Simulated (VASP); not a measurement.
Input of a VASP 6.6.1 run:

File INCAR:

```
SYSTEM = AlH5
ALGO     = Normal         ! electronic algorithm
EDIFF    = 1E-6           ! SCF threshold, eV
ENCUT    = 500            ! plane-wave cutoff, eV
GGA      = PE             ! functional
GGA_COMPAT= .FALSE.      
ISIF     = 2              ! what is computed and relaxed
ISMEAR   = -5             ! smearing method
LASPH    = .TRUE.         ! aspherical terms in the spheres
LCHARG   = .FALSE.        ! write CHGCAR
LREAL    = .FALSE.        ! projectors in reciprocal space
LWAVE    = .FALSE.        ! write WAVECAR
NBANDS   = 13             ! bands
NELM     = 120            ! most SCF steps
PREC     = Accurate       ! precision mode
SIGMA    = 0.1            ! smearing width, eV
```

The input KPOINTS:

```
k-points
0
G
  12 12 14
  0 0 0
```

The input POSCAR:

```
AlH5
1.0
    3.5078865016      0.0000000000      0.0000000000
   -1.7539432508      3.0379188240      0.0000000000
    0.0000000000      0.0000000000      2.7318967970
Al H
1 5
Direct
    0.0000000000      0.0000000000      0.0000000000
    0.5000000000      0.0000000000      0.5000000000
    0.5000000000      0.5000000000      0.5000000000
    0.0000000000      0.5000000000      0.5000000000
    0.3333333333      0.6666666667      0.0000000000
    0.6666666667      0.3333333333      0.0000000000
```

Potentials or basis: VASP PAW PBE potentials, release 64 (Al, H).

Command:

```console
$ cat potpaw_PBE.64/Al/POTCAR potpaw_PBE.64/H/POTCAR > POTCAR
$ mpirun -np 1 vasp_std > vasp.out
```

Task: What does it give for the pressure?

Result: -0.6 GPa.

Task: What does it give for the band gap on the k mesh?

Result: Zero (bands 4 and 5 overlap by 8.40 eV).

Stress tensor (GPa, compression positive):
```
-0.79  0.00  0.00
 0.00 -0.79  0.00
 0.00  0.00 -0.13
```

Caveat: tetrahedron occupations give inexact forces and stress in metals.

Cost: the PBE single point behind this (6 atoms in its input) needed 58 s (wall time) on one MPI rank of Intel Xeon 8481C. The host was shared, so the time is rough.
